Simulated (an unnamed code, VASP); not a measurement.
## TiSe2: VASP beside the unnamed code

```
Ti Se
1.0
     3.43766    0.00000    0.00000
    -1.71883    2.97710    0.00000
     0.00000    0.00000    5.80567
Ti Se
1 2
Direct
  0.00000 0.00000 0.00000
  0.33333 0.66667 0.26500
  0.66667 0.33333 0.73500
```

Alike in both runs: functional LDA; k mesh 12 × 12 × 8; occupations gaussian, width 0.1 eV; no spin polarisation.

The unnamed code relaxed the structure, and its values are those at the end. VASP's run is a single point on that final structure, the one shown.

|  | VASP | unnamed code |
| --- | --- | --- |
| version | VASP 6.6.1 | unnamed code |
| potentials or method | VASP PAW LDA potentials, release 64 (Ti_sv, Se) | scalar-relativistic, plane waves, PAW |
| plane-wave cutoff (eV) | 500 | 420 |
| valence electrons in the cell | 24 | 44 |

|  | VASP | unnamed code | unnamed code less VASP |
| --- | --- | --- | --- |
| gap on the k mesh at the Fermi level (eV) | none | none | - |
| pressure (GPa) | 0.3 | 0.0 | -0.25 |
| rms of the force components (eV/Å) | 0.018 | 0.000 | -0.0178 |

LDA's correlation is that of Perdew and Zunger in VASP and of Perdew and Wang (1992) in the unnamed code. A gap of «none» marks a metal or a gap that the smearing closes. VASP's potentials hold 24 valence electrons a cell and the unnamed code's 44, so a difference there can come from the potentials and not from the codes.

Cost of the runs:

|  | VASP | unnamed code |
| --- | --- | --- |
| wall time | not given | 6.8 s |
| run on | 1 core | 8 threads |
| processor | AMD EPYC 7R43 (Zen 3) | Intel Xeon 6975P-C (Granite Rapids) |
| launch command | `mpirun -np 1 vasp_std > vasp.out` | `dft run input.yaml --threads 8 --pin off --max-ram 20480MiB --backend cpu --events-out ev --progress --plain --runs-dir out` |

Each run was timed once on a host shared with other jobs, which can slow it. The unnamed code's time covers its whole relaxation, of 7 steps. The unnamed code was a development build.
